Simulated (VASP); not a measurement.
Write the native input for VASP 6.6.1 that does the following.

```yaml
Task: single point
Functional: PBE
Potentials_or_basis: VASP PAW PBE potentials, release 64 (Hf_pv, Mg, O)
Cutoff: 520 eV
k_mesh: 1 × 1 × 1
Occupations: fermi-dirac, width 0.01 eV
Spin: no spin polarisation
Dipole_correction: no
Further_INCAR_settings: ALGO = Normal; EDIFF = 1e-06; NBANDS = 98
```

The structure of Hf7MgO15 (a cell with a defect) lies in POSCAR:

```
Hf7MgO15
1.0
   -0.8929106200      5.2124939800      5.2775973300
    4.2687115500      0.0000000000      5.2725637200
    5.1616221700      5.2124939800     -0.0050336100
Hf Mg O
7 1 15
Direct
    0.4487311371      0.2660054919      0.0055938000
    0.9631403229      0.7575291805      0.4956026568
    0.0235899739      0.7760723710      0.9401623142
    0.5134647841      0.3009496117      0.4331638391
    0.0736330646      0.2176986658      0.4902549727
    0.5585855436      0.7266064092      1.0001103573
    0.9899945911      0.2240882214      0.0542824903
    0.4673718933      0.7101638694      0.5602160561
    0.1278206083      0.8512962170      0.6103471507
    0.6415252656      0.3391058980      0.1010177502
    0.1114504010      0.4111914467      0.1427290772
    0.7619108657      0.6095721158      0.5762410874
    0.3599846180      0.6694218156      0.8969779848
    0.8544722865      0.1581393369      0.4037636031
    0.4026037430      0.0825220543      0.3953879700
    0.8936308399      0.5895547901      0.8776865056
    0.3004346806      0.0249817729      0.0618358577
    0.0460158325      0.1438523741      0.7944284955
    0.5381939177      0.6219569771      0.2997005752
    0.2009654838      0.4822113246      0.4332549129
    0.6994049679      0.9754080468      0.9362805662
    0.4460324114      0.3604761494      0.7038547680
    0.9520315349      0.8893387986      0.1892421093
```

These files were run (other wordings do the same):

INCAR

```
SYSTEM = Hf7MgO15
PREC     = Accurate       ! precision mode
ENCUT    = 520            ! plane-wave cutoff, eV
EDIFF    = 1E-6           ! SCF threshold, eV
ISMEAR   = -1             ! smearing method
SIGMA    = 0.01           ! smearing width, eV
LREAL    = .FALSE.        ! projectors in reciprocal space
LASPH    = .TRUE.         ! aspherical terms in the spheres
NELM     = 120            ! most SCF steps
ALGO     = Normal         ! electronic algorithm
ISIF     = 2              ! what is computed and relaxed
LWAVE    = .FALSE.        ! write WAVECAR
LCHARG   = .FALSE.        ! write CHGCAR
GGA      = PE             ! functional
NBANDS   = 98             ! bands
GGA_COMPAT= .FALSE.
```

KPOINTS

```
Automatic mesh
0
G
  1 1 1
  0 0 0
```

Potentials or basis: VASP PAW PBE potentials, release 64 (Hf_pv, Mg, O).

The run is started by

```bash
$ cat potpaw_PBE.64/Hf_pv/POTCAR potpaw_PBE.64/Mg/POTCAR potpaw_PBE.64/O/POTCAR > POTCAR
$ mpirun -np 1 vasp_gam > vasp.out
```

Results of the run:

```yaml
Pressure: -3.5 GPa
Largest_force: 0.220 eV/Å
```

Caveat: the k points lie up to 1.11 Å⁻¹ apart, too coarse for converged energies, forces and pressures.

Wall time 60 s on 1 thread of Intel Xeon 8481C, with other jobs on the host, peak memory 0.39 GiB.
